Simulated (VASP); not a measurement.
Set up this calculation in VASP 6.6.1, as the native input.

```yaml
Task: relaxation of cell and atoms
Functional: PBE
Potentials_or_basis: VASP PAW PBE potentials, release 64 (Al, B, N)
Cutoff: 600 eV
k_mesh: 8 × 8 × 8
Occupations: gaussian, width 0.1 eV
Spin: no spin polarisation
Dipole_correction: no
Further_INCAR_settings: ALGO = Normal; EDIFF = 1e-06; IBRION = 2; EDIFFG = -0.04; NSW = 90; ISIF = 3
```

The structure of Al2BN3 lies in POSCAR:

```
Al2BN3
1.0
   -1.6023043300      1.6023043300      6.7980015300
    1.6023043300     -1.6023043300      6.7980015300
    1.6023043300      1.6023043300     -6.7980015300
Al B N
2 1 3
Direct
    0.6666666700      0.6666666700      0.0000000000
    0.3333333300      0.3333333300      0.0000000000
    0.0000000000      0.0000000000      0.0000000000
    0.4166666700      0.9166666700      0.5000000000
    0.0833333300      0.5833333300      0.5000000000
    0.7500000000      0.2500000000      0.5000000000
```

The input as run:

INCAR

```
  ALGO = Normal
  EDIFF = 1E-6
  EDIFFG = -0.04
  ENCUT = 600
  GGA = PE
  IBRION = 2
  ISIF = 3
  ISMEAR = 0
  LASPH = T
  LCHARG = F
  LREAL = F
  LWAVE = F
  NELM = 60
  NSW = 90
  PREC = Accurate
  SIGMA = 0.1
```

KPOINTS

```
k-points
0
Gamma
  8 8 8
```

Potentials or basis: VASP PAW PBE potentials, release 64 (Al, B, N).

Command:

```console
$ cat potpaw_PBE.64/Al/POTCAR potpaw_PBE.64/B/POTCAR potpaw_PBE.64/N/POTCAR > POTCAR
$ mpirun -np 1 vasp_std > vasp.out
```

It gave:

| Quantity | Value |
| --- | --- |
| Relaxed volume | 8.98 Å³/atom |
| Relaxed cell | a = 6.702 Å, b = 6.702 Å, c = 6.702 Å, α = 154.95°, β = 154.95°, γ = 35.72° |
| Space group after relaxing (to 0.1 Å) | I-4m2 (No. 119) |
| Energy gained by relaxing | 447.9 meV/atom |
| Ionic steps | 11 |
| Pressure after relaxing | 0.0 GPa |
| Largest force after relaxing | 0.024 eV/Å |
| Band gap on the k mesh | 2.99 eV (least direct gap 3.25 eV) |

Caveat: the volume moved by over 15 % at a fixed basis, so the end points are rough.

Run time: 17 min on 1 thread of Intel(R) Xeon(R) 6975P-C (Granite Rapids), on a shared host, peak memory 0.57 GiB.
